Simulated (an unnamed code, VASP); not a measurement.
Two plane-wave programs on GdN

```
CELL_PARAMETERS angstrom
0.00000 2.47173 2.47173
2.47173 0.00000 2.47173
2.47173 2.47173 0.00000
ATOMIC_POSITIONS crystal
Gd 0.00000 0.00000 0.00000
N 0.50000 0.50000 0.50000
```

Alike in both runs: functional PBEsol; k mesh 14 × 14 × 14; occupations gaussian, width 0.1 eV; collinear spin; Hubbard terms Gd f U = 6.0 eV.

The unnamed code relaxed the structure, and its values are those at the end. VASP's run is a single point on that final structure, the one shown.

```csv
,VASP,unnamed code
version,VASP 6.6.1,unnamed code
potentials or method,"VASP PAW PBE potentials, release 64 (Gd, N)","scalar-relativistic, plane waves, PAW"
plane-wave cutoff (eV),600,420
valence electrons in the cell,23,23
```

|  | VASP | unnamed code | unnamed code less VASP |
| --- | --- | --- | --- |
| gap on the k mesh at the Fermi level (eV) | none | none | - |
| pressure (GPa) | 0.4 | 0.0 | -0.39 |
| net moment per atom (μB) | 3.50 | 3.50 | 0.000 |
| size of the moment on the site where the two differ most (μB) | 6.88 | 6.92 | +0.042 |

VASP's potentials were made for PBE, not for PBEsol. Site moments also hang on the region over which each program counts them. The programs project onto different local orbitals, so the same U acts differently, and such runs can settle in different states. A gap of «none» marks a metal or a gap that the smearing closes. The unnamed code's warnings: filled band counts differ across k points.

Neither program's run includes spin-orbit coupling.

Run times:

|  | unnamed code | VASP |
| --- | --- | --- |
| wall time | 38 s | not given |
| run on | 1 thread | 1 core |
| processor | Intel Xeon 6975P-C (Granite Rapids) | virtual AMD Turin |
| launch command | `dft run input.yaml --threads 1 --pin off --max-ram 3072MiB --backend cpu --events-out ev --progress --plain --runs-dir out` | `mpirun -np 1 vasp_std > vasp.out` |

Each run was timed once on a shared host, so it is rough. The unnamed code's time covers its whole relaxation, of 7 steps. The unnamed code was a development build. These times show the scale of the cost.
